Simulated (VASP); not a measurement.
Input of a VASP 6.6.1 run:

The input INCAR:

```
  ALGO = Normal
  EDIFF = 1E-6
  ENCUT = 500
  GGA = PE
  GGA_COMPAT = False
  ISIF = 2
  ISMEAR = 0
  LASPH = True
  LCHARG = False
  LREAL = False
  LWAVE = False
  NBANDS = 36
  NELM = 120
  PREC = Accurate
  SIGMA = 0.1
```

Contents of KPOINTS:

```
k-points
0
Gamma
  10 8 10
```

The input POSCAR:

```
Ge
1.0
    4.0680474585      0.0000000000      0.0000000000
    0.0000000000      5.7530878882      0.0000000000
    0.0000000000      0.0000000000      4.0804378157
Ge
4
Direct
    0.0000000000      0.0000000000      0.0000000000
    0.5000000000      0.5000000000      0.5000000000
    0.0000000000      0.2500000000      0.5000000000
    0.5000000000      0.7500000000      0.0000000000
```

Potentials or basis: VASP PAW PBE potentials, release 64 (Ge_d).

Launch:

```sh
$ cat potpaw_PBE.64/Ge_d/POTCAR > POTCAR
$ mpirun -np 1 vasp_std > vasp.out
```

Question: Estimate the band gap on the k mesh.

Answer: 0.01 eV.

Question: Estimate the largest force.

Answer: 0.023 eV/Å.

Question: Estimate the pressure.

Answer: 0.0 GPa.

Stress tensor (GPa, compression positive):
```
 0.18  0.00  0.00
 0.00  0.03  0.00
 0.00  0.00 -0.25
```

Caveat: the smearing spreads over this small gap. A k mesh can miss the band edges.

The PBE single point behind this (4 atoms in its input) took 8.9 min on one MPI rank of virtual AMD Turin. The host was shared with other jobs, which can slow a run.
